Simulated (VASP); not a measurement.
A run of VASP 6.6.1 is set up as follows.

The input INCAR:

```
ALGO     = Normal         # electronic algorithm
EDIFF    = 1E-6           # SCF threshold, eV
ENCUT    = 600            # plane-wave cutoff, eV
GGA      = PE             # functional
GGA_COMPAT= F            
ISIF     = 2              # what is computed and relaxed
ISMEAR   = 0              # smearing method
LASPH    = T              # aspherical terms in the spheres
LCHARG   = F              # write CHGCAR
LREAL    = F              # projectors in reciprocal space
LWAVE    = F              # write WAVECAR
NBANDS   = 24             # bands
NELM     = 120            # most SCF steps
PREC     = Accurate       # precision mode
SIGMA    = 0.1            # smearing width, eV
```

Contents of KPOINTS:

```
k-points
0
Gamma
  6 6 6
```

The input POSCAR:

```
ReC6
1.0
    0.0000000000      3.0657012951      3.0657012951
    3.0657012951      0.0000000000      3.0657012951
    3.0657012951      3.0657012951      0.0000000000
Re C
1 6
Direct
    0.0000000000      0.0000000000      0.0000000000
    0.5000000000      0.5000000000      0.0000000000
    0.5000000000      0.0000000000      0.5000000000
    0.0000000000      0.0000000000      0.5000000000
    0.0000000000      0.5000000000      0.0000000000
    0.0000000000      0.5000000000      0.5000000000
    0.5000000000      0.0000000000      0.0000000000
```

Potentials or basis: VASP PAW PBE potentials, release 64 (Re, C).

The run is started by

```sh
$ cat potpaw_PBE.64/Re/POTCAR potpaw_PBE.64/C/POTCAR > POTCAR
$ mpirun -np 1 vasp_std > vasp.out
```

Question: Predict the band gap on the k mesh.

Answer: Zero (an odd number of electrons rules out a gap without spin polarisation).

Question: Predict the pressure.

Answer: 2.6 GPa.

Caveat: spin-orbit coupling is left out, which moves the levels of the heavy elements; an odd number of electrons without spin polarisation forces a metal; a magnetic or distorted state may lie lower.

Time and hardware: the PBE single point behind this (7 atoms in its input) took 37 s on one MPI rank of Intel Xeon 8481C. The host was shared with other jobs, which can slow a run.
